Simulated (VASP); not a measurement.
# Li8Br7Cl (P1) in VASP: single point with HSE06

Aim: the single point of Li8Br7Cl with HSE06.

All numbers are computed with VASP 6.6.1; they aren't measurements. Logs are shortened: lines on timing, memory, paths and dates and some standing lists are left out, and cuts for length are marked.

**1. The cell of the first run**

The typed cell holds 64 atoms: a = 10.745 Å, b = 10.745 Å, c = 10.745 Å, α = 90.00°, β = 90.00°, γ = 90.00°.

**2. Single point, HSE06**

File POSCAR:

```
Li8Br7Cl
1.0
   10.7451970000      0.0000000000      0.0000000000
    0.0000000000     10.7451970000      0.0000000000
    0.0000000000      0.0000000000     10.7451970000
Br Cl Li
28 4 32
Direct
    0.2492290000      0.0008420000      0.9997350000
    0.2513360000      0.9988460000      0.4998170000
    0.2491470000      0.4994840000      0.0001580000
    0.2511460000      0.5012060000      0.4995500000
    0.7515600000      0.0023550000      0.9983220000
    0.7491930000      0.0002780000      0.5012740000
    0.7494490000      0.5002980000      0.5011080000
    0.9987430000      0.2499030000      0.5014860000
    0.9993840000      0.7489230000      0.0003400000
    0.9999690000      0.7498360000      0.5001120000
    0.5023990000      0.2519100000      0.9989220000
    0.5012450000      0.2503630000      0.5012650000
    0.5013870000      0.7494420000      0.9999650000
    0.0003490000      0.0010940000      0.2493980000
    0.9992670000      0.0020650000      0.7512560000
    0.9994210000      0.4987600000      0.2480080000
    0.9978600000      0.4974320000      0.7522940000
    0.5005820000      0.9992750000      0.2509100000
    0.5012240000      0.0002980000      0.7491740000
    0.5016540000      0.5012600000      0.2502120000
    0.5023870000      0.4999910000      0.7497810000
    0.2491930000      0.2498850000      0.2486800000
    0.2489260000      0.2500610000      0.7509570000
    0.2517040000      0.7501600000      0.2509730000
    0.2510630000      0.7500090000      0.7490290000
    0.7514490000      0.2514820000      0.2473350000
    0.7491330000      0.7494430000      0.2498430000
    0.7496240000      0.7490750000      0.7500820000
    0.7519450000      0.4969090000      0.9983900000
    0.9972500000      0.2512740000      0.9991860000
    0.5005040000      0.7498690000      0.5005580000
    0.7513400000      0.2517750000      0.7528980000
    0.9996410000      0.0082070000      0.9993840000
    0.9999560000      0.9996770000      0.5005220000
    0.9927660000      0.4931360000      0.0001100000
    0.0001290000      0.4990480000      0.4999340000
    0.5006670000      0.0003690000      0.0013010000
    0.5009900000      0.9944120000      0.5003340000
    0.5066010000      0.5002310000      0.9997440000
    0.5022210000      0.5084580000      0.5000760000
    0.2425560000      0.2502910000      0.9980740000
    0.2494440000      0.2498740000      0.5006590000
    0.2497540000      0.7502730000      0.0011120000
    0.2598730000      0.7496510000      0.5006500000
    0.7562660000      0.2598850000      0.9915860000
    0.7497200000      0.2513740000      0.5079500000
    0.7507070000      0.7477120000      0.9994390000
    0.7433820000      0.7491290000      0.5003490000
    0.2512250000      0.9995090000      0.2505930000
    0.2503580000      0.0009440000      0.7488220000
    0.2520080000      0.4982230000      0.2479020000
    0.2498370000      0.4996910000      0.7497450000
    0.7526560000      0.0019700000      0.2493230000
    0.7494530000      0.0068940000      0.7499270000
    0.7521200000      0.4999960000      0.2410320000
    0.7503520000      0.4941470000      0.7573000000
    0.9987860000      0.2490390000      0.2391430000
    0.9934960000      0.2494960000      0.7559090000
    0.0011090000      0.7487570000      0.2518270000
    0.9993070000      0.7492480000      0.7506940000
    0.5023280000      0.2498170000      0.2496960000
    0.5081010000      0.2502540000      0.7496280000
    0.5000490000      0.7489920000      0.2568620000
    0.5018080000      0.7500250000      0.7438690000
```

File INCAR.step1:

```
SYSTEM = Li8Br7Cl
ALGO = Normal ; EDIFF = 1E-5
ENCUT = 520 ; GGA = PE
ISIF = 2 ; ISMEAR = -1
LASPH = .TRUE. ; LREAL = Auto
LUSENCCL = .FALSE. ; LWAVE = .TRUE.
NBANDS = 198 ; NELM = 60
PREC = Accurate ; SIGMA = 0.05
```

File INCAR.step2:

```
SYSTEM = Li8Br7Cl
ALGO = Normal ; EDIFF = 1E-6
ENCUT = 520 ; GGA = PE
HFSCREEN = 0.2079 ; ISIF = 2
ISMEAR = -1 ; ISTART = 1
LASPH = .TRUE. ; LCHARG = .TRUE.
LELF = .TRUE. ; LHFCALC = .TRUE.
LREAL = Auto ; LUSENCCL = .FALSE.
LVHAR = .TRUE. ; LWAVE = .FALSE.
NBANDS = 198 ; NELM = 60
PREC = Accurate ; PRECFOCK = Fast
SIGMA = 0.05
```

File KPOINTS:

```
k-points
0
G
  1 1 1
  0 0 0
```

Potentials or basis: VASP PAW PBE potentials, release 64 (Br, Cl, Li_sv).

Command:

```
$ cat potpaw_PBE.64/Br/POTCAR potpaw_PBE.64/Cl/POTCAR potpaw_PBE.64/Li_sv/POTCAR > POTCAR
$ cp INCAR.step1 INCAR
$ mpirun -np 1 vasp_gam > vasp.out
$ cp INCAR.step2 INCAR
$ mpirun -np 1 vasp_gam > vasp.out
```

OUTCAR:

```text
SYSTEM = Li8Br7Cl
   EDIFF = 1E-6
   ENCUT = 520
   GGA = PE
   HFSCREEN = 0.2079
   ISIF = 2
   ISMEAR = -1
   ISTART = 1
   LASPH = .TRUE.
   LHFCALC = .TRUE.
   LREAL = Auto
   NELM = 60
   PREC = Accurate
   PRECFOCK = Fast

 ion  position               nearest neighbor table
   1  0.249  0.001  1.000-  41 2.68  33 2.68  43 2.69  49 2.70  50 2.70
   2  0.251  0.999  0.500-  50 2.68  49 2.68  44 2.68  38 2.68  42 2.70
   3  0.249  0.499  0.000-  51 2.66  41 2.68  52 2.69  43 2.69
   4  0.251  0.501  0.500-  44 2.67  52 2.69  36 2.70
   5  0.752  0.002  0.998-  33 2.67  54 2.67  37 2.70  53 2.70
   6  0.749  0.000  0.501-  38 2.67  54 2.67  34 2.69
   7  0.749  0.500  0.501-  40 2.66  48 2.67  46 2.68  36 2.69
   8  0.999  0.250  0.501-  46 2.68  36 2.68  34 2.69  42 2.69
   9  0.999  0.749  0.000-  47 2.67  60 2.68  43 2.69
  10  1.000  0.750  0.500-  59 2.67  34 2.68  60 2.69  36 2.69
  11  0.502  0.252  0.999-  39 2.67  62 2.68  61 2.69
  12  0.501  0.250  0.501-  62 2.67  46 2.67
  13  0.501  0.749  1.000-  39 2.68  47 2.68  37 2.70
  14  0.000  0.001  0.249-  53 2.66  57 2.67  33 2.69  49 2.70  34 2.70
  15  0.999  0.002  0.751-  58 2.66  33 2.67  54 2.68  34 2.69  50 2.70
  16  0.999  0.499  0.248-  55 2.66  35 2.67  57 2.69  59 2.69
  17  0.998  0.497  0.752-  56 2.66  35 2.66  58 2.66
  18  0.501  0.999  0.251-  49 2.68  38 2.68  37 2.68  63 2.69  61 2.69
  19  0.501  0.000  0.749-  54 2.67  38 2.67  62 2.69  64 2.69  50 2.70
  20  0.502  0.501  0.250-  63 2.66  51 2.68  40 2.69  39 2.69  55 2.69
  21  0.502  0.500  0.750-  56 2.67  62 2.68  40 2.68  39 2.69  64 2.69
  22  0.249  0.250  0.249-  51 2.67  49 2.69  57 2.69  41 2.69
  23  0.249  0.250  0.751-  41 2.66  50 2.68  52 2.68  42 2.69
  24  0.252  0.750  0.251-  63 2.67  49 2.68  44 2.68  43 2.68  59 2.69
  25  0.251  0.750  0.749-  44 2.67  52 2.69  64 2.69  50 2.70
  26  0.751  0.251  0.247-  57 2.66  55 2.67  61 2.68  53 2.68
  27  0.749  0.749  0.250-  63 2.68  55 2.68  47 2.69  48 2.69
  28  0.750  0.749  0.750-  64 2.66  47 2.68  60 2.68  48 2.68
  29  0.752  0.497  0.998-  45 2.55  35 2.59  56 2.59  55 2.61
[... 21 lines left out ...]
  51  0.252  0.498  0.248-   3 2.66  22 2.67  20 2.68
  52  0.250  0.500  0.750-  23 2.68   4 2.69  25 2.69   3 2.69
  53  0.753  0.002  0.249-  14 2.66  26 2.68   5 2.70
  54  0.749  0.007  0.750-  32 2.63  19 2.67   5 2.67   6 2.67  15 2.68
  55  0.752  0.500  0.241-  29 2.61  16 2.66  26 2.67  27 2.68  20 2.69
  56  0.750  0.494  0.757-  29 2.59  32 2.60  17 2.66  21 2.67
  57  0.999  0.249  0.239-  30 2.58  26 2.66  14 2.67  16 2.69  22 2.69
  58  0.993  0.249  0.756-  32 2.60  30 2.61  15 2.66  17 2.66
  59  0.001  0.749  0.252-  10 2.67  16 2.69  24 2.69
  60  0.999  0.749  0.751-   9 2.68  28 2.68  10 2.69
  61  0.502  0.250  0.250-  26 2.68  18 2.69  11 2.69
  62  0.508  0.250  0.750-  32 2.61  12 2.67  11 2.68  21 2.68  19 2.69
  63  0.500  0.749  0.257-  31 2.62  20 2.66  24 2.67  27 2.68  18 2.69
[... 256 lines left out ...]
     AMIX     =   0.40;   BMIX     =  1.00
     AMIX_MAG =   1.60;   BMIX_MAG =  1.00
  volume/ion in A,a.u.               =      19.38       130.82
  Fermi-wavevector in a.u.,A,eV,Ry     =   1.042103  1.969288 14.775623  1.085978
  Thomas-Fermi vector in A             =   2.176753
   LORBIT       =      0    0 simple, 1 ext, 2 COOP (PROOUT), +10 PAW based schemes
   GGA     = PE    functional components
   LHFCALC =     T    Hartree Fock is set to
   PRECFOCK=fast      Normal, Fast or Accurate (Low or Medium for compatibility)
   ENCUT4O =  -1.0   cutoff for four orbital integrals eV
   NKREDX  =     1    reduce k-point grid by
   NKREDY  =     1    reduce k-point grid by
   NKREDZ  =     1    reduce k-point grid by
   AEXX    =    0.2500 exact exchange contribution
   HFSCREEN=    0.2079 screening length (either q_TF or 0.3 A-1)
   HFSCREENC=   0.2079 screening length for correlation (either q_TF or 0.3 A-1)
   ENCUTFOCK=  -1.0 apply spherical cutoff to Coloumb kernel
   IVDW    =     0    specifies the selected vdW correction
   LEPSILON=     F    determine dielectric tensor
   LRPA    =     F    only Hartree local field effects (RPA)
 non-spin polarized calculation
  energy-cutoff  :      520.00
  volume of cell :     1240.63
 maximum number of plane-waves:     16686
 NGX is ok and might be reduce to    80

 number of electron     319.9999841 magnetization

 Free energy of the ion-electron system (eV)
  ---------------------------------------------------
  ext. energy  EPLUGINS =         0.00000000
  ---------------------------------------------------
  free energy    TOTEN  =      -246.19453533 eV

  energy without entropy =     -246.19453533  energy(sigma->0) =     -246.19453533

 E-fermi :   1.2323     XC(G=0):  -7.2069

 val. band max:       -0.0660071049   @ k =   0.0000   0.0000   0.0000
 cond. band min:       6.3886052837   @ k =   0.0000   0.0000   0.0000
 fundamental gap:      6.4546123885
 Fermi energy:         1.2322697903

 k-point     1 :       0.0000    0.0000    0.0000
  band No.  band energies     occupation
      1     -47.3224      2.00000
      2     -47.3192      2.00000
      3     -47.3172      2.00000
      4     -47.3158      2.00000
      5     -47.3152      2.00000
      6     -47.3145      2.00000
[... 164 lines left out ...]
    171       8.1491      0.00000
    172       8.1563      0.00000
 [bands above 172 left out]

------------------------ aborting loop because EDIFF is reached ----------------------------------------

  FORCE on cell =-STRESS in cart. coord.  units (eV):
  Direction    XX          YY          ZZ          XY          YZ          ZX
  --------------------------------------------------------------------------------------
  -------------------------------------------------------------------------------------
  Total       10.5586526     10.6852524     10.5512073      0.0202582     -0.0120085     -0.0336621
  in kB       13.6356529     13.7991464     13.6260378      0.0261618     -0.0155081     -0.0434719
  external PRESSURE =      13.6869457 kB  Pullay stress =       0.0000000 kB

 VOLUME and BASIS-vectors are now :
 -----------------------------------------------------------------------------
  energy-cutoff  :      520.00
  volume of cell :     1240.63
      direct lattice vectors                 reciprocal lattice vectors
    10.745197000  0.000000000  0.000000000     0.093064836  0.000000000  0.000000000
     0.000000000 10.745197000  0.000000000     0.000000000  0.093064836  0.000000000
     0.000000000  0.000000000 10.745197000     0.000000000  0.000000000  0.093064836

 POSITION                                       TOTAL-FORCE (eV/Angst)
 -----------------------------------------------------------------------------------
      2.67801      0.00905     10.74235         0.002385      0.015345      0.002674
      2.70065     10.73280      5.37063         0.013574      0.000748      0.005255
      2.67713      5.36705      0.00170         0.005757     -0.013035     -0.017512
      2.69861      5.38556      5.36776         0.019203     -0.006189      0.009790
      8.07566      0.02530     10.72717        -0.002181      0.017954      0.009023
      8.05023      0.00299      5.38629         0.000295      0.000619      0.002275
[... 56 lines left out ...]
      5.37313      8.04807      2.76003         0.011851      0.029193     -0.064533
      5.39203      8.05917      7.99302        -0.020796     -0.001993      0.067779
 -----------------------------------------------------------------------------------
    total drift:                               -0.179348      0.099322     -0.024501

  FREE ENERGIE OF THE ION-ELECTRON SYSTEM (eV)
  ---------------------------------------------------
  free  energy   TOTEN  =      -246.1945353317 eV

  energy  without entropy=     -246.1945353317  energy(sigma->0) =     -246.19453533
```

Run time: 3.8 min. Hardware: 1 × NVIDIA H100 80GB with 1 thread of Intel Xeon 8481C, shared host; peak memory 1.6 GiB.

Results:

- Free energy: -246.1945 eV
- Largest force: 0.122 eV/Å
- Band gap on the k mesh: 6.45 eV

Forces in eV/Å, atoms in the order of the input:
```
Br   0.002  0.015  0.003
Br   0.014  0.001  0.005
Br   0.006 -0.013 -0.018
Br   0.019 -0.006  0.010
Br  -0.002  0.018  0.009
Br   0.000  0.001  0.002
Br   0.003 -0.007  0.004
Br  -0.002 -0.005  0.001
Br  -0.012 -0.008  0.002
Br   0.006  0.003  0.005
Br   0.011 -0.010 -0.009
Br   0.011 -0.005 -0.003
Br   0.015 -0.016 -0.003
Br   0.007 -0.002 -0.016
Br  -0.005  0.002 -0.001
Br   0.005 -0.007 -0.006
Br   0.001 -0.002  0.011
Br   0.018 -0.005  0.009
Br   0.013 -0.001  0.000
Br   0.015 -0.006 -0.008
Br   0.003  0.003  0.016
Br   0.002 -0.007 -0.006
Br   0.000  0.002  0.008
Br   0.006 -0.010  0.014
Br   0.017 -0.005 -0.003
Br   0.002 -0.001  0.002
Br   0.014 -0.003  0.002
Br  -0.003  0.002  0.005
Cl   0.002  0.006 -0.001
Cl   0.007  0.002 -0.019
Cl   0.005  0.004 -0.007
Cl   0.006 -0.003 -0.001
Li  -0.013 -0.069  0.019
Li   0.008  0.004 -0.009
Li   0.074  0.076 -0.005
Li  -0.025  0.021  0.001
Li   0.016 -0.005 -0.032
Li  -0.021  0.064 -0.008
Li  -0.060 -0.002  0.004
Li  -0.028 -0.067 -0.001
Li   0.073  0.023  0.030
Li   0.014  0.004  0.003
Li   0.010 -0.035 -0.031
Li  -0.054  0.007 -0.014
Li  -0.071 -0.068  0.072
Li   0.016 -0.002 -0.066
Li  -0.010  0.019 -0.008
Li   0.077 -0.005  0.015
Li  -0.022  0.014 -0.018
Li  -0.005 -0.003  0.031
Li  -0.045  0.043  0.030
Li   0.009 -0.017  0.031
Li  -0.065 -0.026 -0.012
Li   0.024 -0.061  0.032
Li  -0.050 -0.023  0.059
Li  -0.003  0.062 -0.072
Li   0.017  0.027  0.049
Li   0.068  0.013 -0.072
Li  -0.024  0.029 -0.046
Li   0.003  0.015 -0.015
Li  -0.030  0.004  0.008
Li  -0.058 -0.003  0.015
Li   0.012  0.029 -0.065
Li  -0.021 -0.002  0.068
```

Levels at points of the mesh, in eV from the valence-band top:
```csv
k point,band 157,band 158,band 159,band 160,band 161,band 162,band 163,band 164
"(0.00, 0.00, 0.00)",-0.30,-0.04,0.00,0.00,6.45,6.85,6.89,6.89
```

Caveat: the k points lie up to 0.58 Å⁻¹ apart; the cutoff is under 1.25 times the usual one of these potentials, so pressure, stress and relaxed cells hold a basis-set (Pulay) error; the PAW data sets were made with another functional, which shifts forces and pressure a little. A k mesh can miss the band edges.
